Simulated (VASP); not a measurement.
Here is a VASP 6.6.1 calculation.

INCAR

```
SYSTEM = Te
ALGO = Normal ; EDIFF = 1E-6
ENCUT = 520 ; GGA = PE
ISIF = 2 ; ISMEAR = -1
LASPH = .TRUE. ; LCHARG = .FALSE.
LREAL = .FALSE. ; LWAVE = .FALSE.
NBANDS = 13 ; NELM = 60
PREC = Accurate ; SIGMA = 0.1
```

Contents of KPOINTS:

```
k-points
0
G
  14 14 8
  0 0 0
```

The input POSCAR:

```
Te
1.0
    3.0642901697      0.0000000000      0.0000000000
   -1.5321450849      2.6537531315      0.0000000000
    0.0000000000      0.0000000000      4.6446935689
Te
2
Direct
    0.3333333333      0.6666666667      0.2500000000
    0.6666666667      0.3333333333      0.7500000000
```

Potentials or basis: VASP PAW PBE potentials, release 64 (Te).

Run with:

```sh
$ cat potpaw_PBE.64/Te/POTCAR > POTCAR
$ mpirun -np 1 vasp_std > vasp.out
```

Predict the band gap on the k mesh.

zero (bands 6 and 7 overlap by 7.30 eV).

Estimate the pressure.

58.2 GPa.

Caveat: the cell stands under pressure; spin-orbit coupling is left out, which moves the levels of the heavy elements.

Cost: the PBE single point behind this (2 atoms in its input) took 44 s (wall time) on one MPI rank of AMD EPYC 7R13 (Zen 3). The host was shared with other jobs.
